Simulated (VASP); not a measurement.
A run of VASP 6.6.1:

File INCAR:

```
SYSTEM = H3C2ClF4
  PREC = Accurate
  ENCUT = 1010
  EDIFF = 1E-6
  ISMEAR = -1
  SIGMA = 0.02
  LREAL = Auto
  LASPH = .True.
  NELM = 120
  ALGO = Normal
  ISIF = 2
  LWAVE = .False.
  LCHARG = .False.
  GGA = CA
  NBANDS = 118
  GGA_COMPAT = .False.
```

The input KPOINTS:

```
Automatic mesh
0
Gamma
  1 1 1
  0 0 0
```

POSCAR

```
H3C2ClF4
1.0
    8.3663050000      0.0000000000      0.0000000000
    0.0000000000      8.3663050000      0.0000000000
    0.0000000000      0.0000000000      8.3663050000
C Cl H F
8 4 12 16
Direct
    0.9565336483      0.7992326232      0.5690284965
    0.6252166379      0.0082095998      0.7436090695
    0.2559658764      0.7616663788      0.0461027626
    0.9777168523      0.2820041340      0.5175377332
    0.5580265637      0.5942540399      0.3549094780
    0.6374447990      0.5302441018      0.8125122482
    0.0572933422      0.2601934398      0.0161327120
    0.6263873814      0.1208412523      0.2380384934
    1.0206446131      0.9429274525      0.7119774757
    0.4159400340     -0.0276443858      0.7311594619
    0.1739059843      0.7029821746      0.2324123949
    1.1181460330      0.3942603924      0.6307760696
    0.8251033393      0.7934292208      0.5716777936
    0.9986454945      0.8366544268      0.4501147839
    1.0087470866      0.6817400661      0.6000129710
    0.6728878941      0.0223340515      0.6221026035
    0.6456308265      0.1179331258      0.8127746854
    0.6834772308     -0.0935227485      0.8027055606
    0.3408282271      0.8602113920      0.0662506503
    0.3179506760      0.6580897263     -0.0065268665
    0.1590220524      0.8016958802     -0.0335297449
    0.9171698293      0.3633440017      0.4340365945
    1.0438894897      0.1886365759      0.4527250305
    0.8920912785      0.2274791848      0.6019157693
    0.7058482501      0.5571390436      0.3993957439
    0.5323376939      0.7463757050      0.3860194485
    0.5436677354      0.5684601842      0.1998800978
    0.4559752842      0.5045351814      0.4330244331
    0.7323819375      0.6076999645      0.9120351331
    0.5280127745      0.4514072509      0.8937266060
    0.5672584377      0.6337494793      0.7166132151
    0.7227506974      0.4285856453      0.7269764077
    0.1342473775      0.3972888571      0.0073710205
    0.0154746126      0.2321358416      0.1667305105
   -0.0737850393      0.2662510930     -0.0727283462
    0.1503631515      0.1436504083     -0.0338292813
    0.6346194885      0.2094244202      0.3686123782
    0.6511387147      0.2118884560      0.1116741437
    0.7368196373      0.0085429231      0.2445169621
    0.4840255562      0.0547693399      0.2283167004
```

Potentials or basis: VASP PAW LDA potentials, release 64 (C_h, Cl, H_h, F_h).

Command:

```console
$ cat potpaw_LDA.64/C_h/POTCAR potpaw_LDA.64/Cl/POTCAR potpaw_LDA.64/H_h/POTCAR potpaw_LDA.64/F_h/POTCAR > POTCAR
$ mpirun -np 1 vasp_gam > vasp.out
```

Hardware: 1 thread of Intel(R) Xeon(R) 6975P-C (Granite Rapids), on a shared host.

Problem. Estimate the wall time of this run.

Solution. Run time: 8.7 min on 1 thread of Intel(R) Xeon(R) 6975P-C (Granite Rapids) (shared host), peak memory 0.89 GiB. Counts: scf iterations 18, k points 1.
